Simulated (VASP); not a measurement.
# Y3Al2N5 (I4/mmm) in VASP: single point with PBE

Aim: the single point of Y3Al2N5 with PBE.

Everything below comes from runs of VASP 6.6.1. Logs are shortened: lines on timing, memory, paths and dates and some standing lists are left out, and cuts for length are marked.

**1. The cell of the first run**

The structure is tetragonal, space group I4/mmm (No. 139). The conventional cell has a = 3.518 Å, b = 3.518 Å, c = 24.875 Å, α = 90.00°, β = 90.00°, γ = 90.00°. Within 3.3 Å of Y (site symmetry 4mm) lie 6 N at 2.49 Å. Within 3.3 Å of Y (site symmetry 4/mmm) lie 6 N at 2.49 Å. Within 3.3 Å of Al (site symmetry 4mm) lie 6 N at 2.49 Å. N (site symmetry 4mm) has 5 Y at 2.49 Å and 1 Al at 2.49 Å within 3.3 Å. N (site symmetry 4mm) has 4 Al at 2.49 Å and 2 Y at 2.49 Å within 3.3 Å. N (site symmetry 4/mmm) has 4 Y at 2.49 Å and 2 Al at 2.49 Å within 3.3 Å.

**2. Single point, PBE**

INCAR reads:

```
ALGO = Normal ; EDIFF = 1E-6
ENCUT = 800 ; GGA = PE
GGA_COMPAT = False ; ISIF = 2
ISMEAR = 0 ; KPAR = 8
LASPH = True ; LCHARG = False
LREAL = False ; LWAVE = False
NBANDS = 43 ; NELM = 120
PREC = Accurate ; SIGMA = 0.1
```

KPOINTS reads:

```
k-points
0
Gamma
  8 8 8
```

POSCAR reads:

```
Y3Al2N5
1.0
   -1.7589159800      1.7589159800     12.4374141700
    1.7589159800     -1.7589159800     12.4374141700
    1.7589159800      1.7589159800    -12.4374141700
Y Al N
3 2 5
Direct
    0.7000000000      0.7000000000      0.0000000000
    0.3000000000      0.3000000000      0.0000000000
    0.5000000000      0.5000000000      0.0000000000
    0.9000000000      0.9000000000      0.0000000000
    0.1000000000      0.1000000000      0.0000000000
    0.8000000000      0.8000000000      0.0000000000
    0.4000000000      0.4000000000      0.0000000000
    0.0000000000      0.0000000000      0.0000000000
    0.6000000000      0.6000000000      0.0000000000
    0.2000000000      0.2000000000      0.0000000000
```

Potentials or basis: VASP PAW PBE potentials, release 64 (Y_sv, Al, N).

On the command line:

```console
$ cat potpaw_PBE.64/Y_sv/POTCAR potpaw_PBE.64/Al/POTCAR potpaw_PBE.64/N/POTCAR > POTCAR
$ mpirun -np 8 vasp_std > vasp.out
```

OUTCAR:

```text
EDIFF = 1E-6
   ENCUT = 800
   GGA = PE
   ISIF = 2
   ISMEAR = 0
   LASPH = True
   LREAL = False
   NELM = 120
   PREC = Accurate

 ion  position               nearest neighbor table
   1  0.700  0.700  0.000-  10 2.49  10 2.49  10 2.49  10 2.49   6 2.49   9 2.49   2 3.52   2 3.52
                             2 3.52   2 3.52   5 3.52   5 3.52   5 3.52   5 3.52
   2  0.300  0.300  0.000-   6 2.49   6 2.49   6 2.49   6 2.49  10 2.49   7 2.49   1 3.52   1 3.52
                             1 3.52   1 3.52   4 3.52   4 3.52   4 3.52   4 3.52
   3  0.500  0.500  0.000-   8 2.49   8 2.49   8 2.49   8 2.49   9 2.49   7 2.49   5 3.52   5 3.52
                             4 3.52   4 3.52   4 3.52   5 3.52   4 3.52   5 3.52
   4  0.900  0.900  0.000-   7 2.49   7 2.49   7 2.49   7 2.49   8 2.49   6 2.49   3 3.52   3 3.52
                             2 3.52   2 3.52   2 3.52   3 3.52   2 3.52   3 3.52
   5  0.100  0.100  0.000-   9 2.49   9 2.49   9 2.49   9 2.49  10 2.49   8 2.49   1 3.52   1 3.52
                             3 3.52   3 3.52   3 3.52   1 3.52   3 3.52   1 3.52
   6  0.800  0.800  0.000-   2 2.49   2 2.49   2 2.49   2 2.49   1 2.49   4 2.49
   7  0.400  0.400  0.000-   4 2.49   4 2.49   4 2.49   4 2.49   3 2.49   2 2.49
   8  0.000  0.000  0.000-   3 2.49   3 2.49   3 2.49   3 2.49   5 2.49   4 2.49
   9  0.600  0.600  0.000-   5 2.49   5 2.49   5 2.49   5 2.49   3 2.49   1 2.49
  10  0.200  0.200  0.000-   1 2.49   1 2.49   1 2.49   1 2.49   2 2.49   5 2.49

  LATTYP: Found a body centered tetragonal cell.
 ALAT       =     3.5178319600
 C/A-ratio  =     7.0710678119

  Lattice vectors:

 A1 = (  -1.7589159800,   1.7589159800,  12.4374141700)
 A2 = (   1.7589159800,  -1.7589159800,  12.4374141700)
 A3 = (   1.7589159800,   1.7589159800, -12.4374141700)

Analysis of symmetry for initial positions (statically):
=====================================================================
 Subroutine PRICEL returns:
 Original cell was already a primitive cell.

 Routine SETGRP: Setting up the symmetry group for a
 body centered tetragonal supercell.

 Subroutine GETGRP returns: Found 16 space group operations
 (whereof 16 operations were pure point group operations)
 out of a pool of 16 trial point group operations.

The static configuration has the point symmetry D_4h.

Analysis of symmetry for dynamics (positions and initial velocities):
=====================================================================
 Subroutine PRICEL returns:
 Original cell was already a primitive cell.

 Routine SETGRP: Setting up the symmetry group for a
 body centered tetragonal supercell.

 Subroutine GETGRP returns: Found 16 space group operations
 (whereof 16 operations were pure point group operations)
 out of a pool of 16 trial point group operations.

The dynamic configuration has the point symmetry D_4h.

 Subroutine INISYM returns: Found 16 space group operations
 (whereof 16 operations are pure point group operations),
 and found     1 'primitive' translations

----------------------------------------------------------------------------------------

                                     Primitive cell

  volume of cell :     153.9148

  direct lattice vectors                    reciprocal lattice vectors
    -1.758915980  1.758915980 12.437414170     0.000000000  0.284265994  0.040201282
     1.758915980 -1.758915980 12.437414170     0.284265994  0.000000000  0.040201282
     1.758915980  1.758915980-12.437414170     0.284265994  0.284265994  0.000000000

  length of vectors
    12.683723510 12.683723510 12.683723510     0.287094581  0.287094581  0.402012825

  position of ions in fractional coordinates (direct lattice)
     0.700000000  0.700000000  0.000000000
     0.300000000  0.300000000  0.000000000
     0.500000000  0.500000000  0.000000000
     0.900000000  0.900000000  0.000000000
     0.100000000  0.100000000  0.000000000
     0.800000000  0.800000000  0.000000000
     0.400000000  0.400000000  0.000000000
     0.000000000  0.000000000  0.000000000
     0.600000000  0.600000000  0.000000000
     0.200000000  0.200000000  0.000000000

  ion indices of the primitive-cell ions
   primitive index   ion index
                 1           1
                 2           2
                 3           3
                 4           4
                 5           5
                 6           6
                 7           7
                 8           8
                 9           9
                10          10

----------------------------------------------------------------------------------------

 KPOINTS: k-points

Automatic generation of k-mesh.
 Grid dimensions read from file:
 generate k-points for:    8    8    8

 Generating k-lattice:

  Cartesian coordinates                     Fractional coordinates (reciprocal lattice)
     0.000000000  0.035533249  0.005025160     0.125000000 -0.000000000  0.000000000
     0.035533249  0.000000000  0.005025160    -0.000000000  0.125000000  0.000000000
     0.035533249  0.035533249  0.000000000     0.000000000  0.000000000  0.125000000

  Length of vectors
     0.035886823  0.035886823  0.050251603

  Shift w.r.t. Gamma in fractional coordinates (k-lattice)
     0.000000000  0.000000000  0.000000000

 Subroutine IBZKPT returns following result:
 ===========================================

 Found     59 irreducible k-points:

 Following reciprocal coordinates:
            Coordinates               Weight
  0.000000  0.000000  0.000000      1.000000
  0.125000  0.000000  0.000000      8.000000
  0.250000  0.000000  0.000000      8.000000
  0.375000 -0.000000  0.000000      8.000000
  0.500000  0.000000  0.000000      4.000000
  0.125000  0.125000  0.000000      8.000000
[... 16 lines left out ...]
  0.250000  0.125000  0.125000     16.000000
  0.375000  0.125000  0.125000      8.000000
 [... further k-points ...]
   k-points           NKPTS =     59   k-points in BZ     NKDIM =     59   number of bands    NBANDS=     43
   number of dos      NEDOS =    301   number of ions     NIONS =     10
   total plane-waves  NPLWV = ******
   dimension x,y,z NGX =   120 NGY =  120 NGZ =  120
   dimension x,y,z NGXF=   240 NGYF=  240 NGZF=  240
   ions per type =               3   2   5
   NGX,Y,Z   is equivalent  to a cutoff of  15.73, 15.73, 15.73 a.u.
   NGXF,Y,Z  is equivalent  to a cutoff of  31.46, 31.46, 31.46 a.u.
 SYSTEM =  unknown system
   PREC   = accura    normal or accurate (medium, high low for compatibility)
   ISTART =      0    job   : 0-new  1-cont  2-samecut
   ICHARG =      2    charge: 1-file 2-atom 10-const
   ISPIN  =      1    spin polarized calculation?
   LNONCOLLINEAR =      F non collinear calculations
   LSORBIT =      F    spin-orbit coupling
   LASPH  =      T    aspherical Exc in radial PAW
   ENCUT  =  800.0 eV  58.80 Ry    7.67 a.u.  29.25 29.25 29.25*2*pi/ulx,y,z
   NELM   =    120;   NELMIN=  2; NELMDL= -5     # of ELM steps
   EDIFF  = 0.1E-05   stopping-criterion for ELM
   LREAL  =      F    real-space projection
   EDIFFG = 0.1E-04   stopping-criterion for IOM
   NSW    =      0    number of steps for IOM
   IBRION =     -1    ionic relax: 0-MD 1-quasi-New 2-CG
   NFREE  =      0    steps in history (QN), initial steepest desc. (CG)
   ISIF   =      2    stress and relaxation
   ISYM   =      2    0-nonsym 1-usesym 2-fastsym
   POTIM  = 0.5000    time-step for ionic-motion
   TEBEG  =    0.0;   TEEND  =   0.0 temperature during run
   PSTRESS=    0.0 pullay stress
   NELECT =      64.0000    total number of electrons
   NUPDOWN=      -1.0000    fix difference up-down
   EMIN   =  10.00;   EMAX   =-10.00  energy-range for DOS
   EFERMI =   0.00;   METHOD = LEGACY
   ISMEAR =     0;   SIGMA  =   0.10  broadening in eV -4-tet -1-fermi 0-gaus
   EFERMI_NEDOS =   21; number of points for ismear=-14 and -15
   IALGO  =     38    algorithm
   IMIX   =      4    mixing-type and parameters
     AMIX     =   0.40;   BMIX     =  1.00
     AMIX_MAG =   1.60;   BMIX_MAG =  1.00
  volume/ion in A,a.u.               =      15.39       103.87
  Fermi-wavevector in a.u.,A,eV,Ry     =   1.221916  2.309087 20.314573  1.493079
  Thomas-Fermi vector in A             =   2.357081
   LORBIT       =      0    0 simple, 1 ext, 2 COOP (PROOUT), +10 PAW based schemes
   GGA     = PE    functional components
   LHFCALC =     F    Hartree Fock is set to
   AEXX    =    0.0000 exact exchange contribution
   IVDW    =     0    specifies the selected vdW correction
   LEPSILON=     F    determine dielectric tensor
   LRPA    =     F    only Hartree local field effects (RPA)
 non-spin polarized calculation
 Gauss-broadening in eV      SIGMA  =   0.10
  energy-cutoff  :      800.00
  volume of cell :      153.91
 maximum number of plane-waves:      7972
 NGX is ok and might be reduce to   120

 number of electron      63.9999999 magnetization

 Free energy of the ion-electron system (eV)
  ---------------------------------------------------
  ext. energy  EPLUGINS =         0.00000000
  ---------------------------------------------------
  free energy    TOTEN  =       -77.80469395 eV

  energy without entropy =      -77.80386067  energy(sigma->0) =      -77.80427731

 E-fermi :   4.0638     XC(G=0): -10.4671

 val. band max:        3.9847787114   @ k =   0.0000   0.0000   0.0000
 cond. band min:       4.1268004099   @ k =  -0.1250  -0.1250   0.1250
 fundamental gap:      0.1420216985
 Fermi energy:         4.0637677650

 k-point     1 :       0.0000    0.0000    0.0000
  band No.  band energies     occupation
      1     -37.2865      2.00000
      2     -37.2242      2.00000
      3     -37.0598      2.00000
      4     -17.5479      2.00000
      5     -17.2121      2.00000
      6     -17.1819      2.00000
[... 35 lines left out ...]
     42       9.2037      0.00000
     43       9.3345      0.00000

 k-point     2 :       0.1250    0.0000    0.0000
  band No.  band energies     occupation
      1     -37.2795      2.00000
      2     -37.2220      2.00000
      3     -37.0553      2.00000
      4     -17.5431      2.00000
      5     -17.3175      2.00000
      6     -17.1678      2.00000
[... 35 lines left out ...]
     42       9.3744      0.00000
     43       9.5381      0.00000

 k-point     3 :       0.2500    0.0000    0.0000
  band No.  band energies     occupation
      1     -37.2618      2.00000
      2     -37.2176      2.00000
      3     -37.0443      2.00000
      4     -17.5641      2.00000
      5     -17.5030      2.00000
      6     -17.2409      2.00000
[... 35 lines left out ...]
     42       9.4886      0.00000
     43       9.7777      0.00000

 k-point     4 :       0.3750   -0.0000    0.0000
  band No.  band energies     occupation
      1     -37.2406      2.00000
      2     -37.2166      2.00000
      3     -37.0334      2.00000
      4     -17.6666      2.00000
      5     -17.6633      2.00000
      6     -17.3449      2.00000
[... 863 lines left out ...]
     42       8.8186      0.00000
     43       9.2342      0.00000

 k-point    23 :       0.2500    0.1250    0.1250
  band No.  band energies     occupation
      1     -37.2222      2.00000
      2     -37.2052      2.00000
      3     -37.0186      2.00000
      4     -17.5907      2.00000
      5     -17.5617      2.00000
      6     -17.3346      2.00000
[... 35 lines left out ...]
     42       9.3698      0.00000
     43       9.5365      0.00000

 k-point    24 :       0.3750    0.1250    0.1250
  band No.  band energies     occupation
      1     -37.2092      2.00000
      2     -37.2092      2.00000
      3     -37.0142      2.00000
      4     -17.6268      2.00000
      5     -17.6267      2.00000
      6     -17.3335      2.00000
[... 35 lines left out ...]
     42       9.6843      0.00000
     43      10.2114      0.00000

 [... further k-points ...]
[... 5 lines left out ...]
  --------------------------------------------------------------------------------------
  -------------------------------------------------------------------------------------
  Total      -19.3165759    -19.3165759    -21.3164920      0.0000000     -0.0000000      0.0000000
  in kB     -201.0760982   -201.0760982   -221.8942461      0.0000000     -0.0000000      0.0000000
  external PRESSURE =    -208.0154808 kB  Pullay stress =       0.0000000 kB

 VOLUME and BASIS-vectors are now :
 -----------------------------------------------------------------------------
  energy-cutoff  :      800.00
  volume of cell :      153.91
      direct lattice vectors                 reciprocal lattice vectors
    -1.758915980  1.758915980 12.437414170     0.000000000  0.284265994  0.040201282
     1.758915980 -1.758915980 12.437414170     0.284265994  0.000000000  0.040201282
     1.758915980  1.758915980-12.437414170     0.284265994  0.284265994  0.000000000

 POSITION                                       TOTAL-FORCE (eV/Angst)
 -----------------------------------------------------------------------------------
      0.00000      0.00000     17.41238         0.000000      0.000000     -1.117268
      0.00000      0.00000      7.46245        -0.000000     -0.000000      1.117268
      0.00000      0.00000     12.43741        -0.000000     -0.000000      0.000000
      0.00000      0.00000     22.38735        -0.000000     -0.000000     -0.059196
      0.00000      0.00000      2.48748        -0.000000     -0.000000      0.059196
      0.00000      0.00000     19.89986         0.000000      0.000000      0.337564
      0.00000      0.00000      9.94993        -0.000000     -0.000000     -0.075191
      0.00000      0.00000      0.00000        -0.000000     -0.000000      0.000000
      0.00000      0.00000     14.92490        -0.000000     -0.000000      0.075191
      0.00000      0.00000      4.97497         0.000000      0.000000     -0.337564
 -----------------------------------------------------------------------------------
    total drift:                                0.000000      0.000000     -0.000000

  FREE ENERGIE OF THE ION-ELECTRON SYSTEM (eV)
  ---------------------------------------------------
  free  energy   TOTEN  =       -77.8046939460 eV

  energy  without entropy=      -77.8038606687  energy(sigma->0) =      -77.80427731
```

It took 33 min on 8 MPI ranks of AMD EPYC 7R13 (Zen 3), shared host; peak memory 2.9 GiB.

Results:

| Quantity | Value |
| --- | --- |
| Free energy | -77.8047 eV |
| Pressure | -20.8 GPa |
| Largest force | 1.117 eV/Å |
| Band gap on the k mesh | zero (filled and empty bands touch) |

Forces in eV/Å, atoms in the order of the input:
```
Y    0.000  0.000 -1.117
Y    0.000  0.000  1.117
Y    0.000  0.000  0.000
Al   0.000  0.000 -0.059
Al   0.000  0.000  0.059
N    0.000  0.000  0.338
N    0.000  0.000 -0.075
N    0.000  0.000  0.000
N    0.000  0.000  0.075
N    0.000  0.000 -0.338
```

Caveat: the cell stands under tension; semilocal functionals underestimate gaps, and a narrow one can read as zero; forces of over 1 eV/Å act on the atoms, so gaps and moduli don't describe the material at rest.

The gap in the log of VASP goes by the Fermi energy; the results here count the filled bands.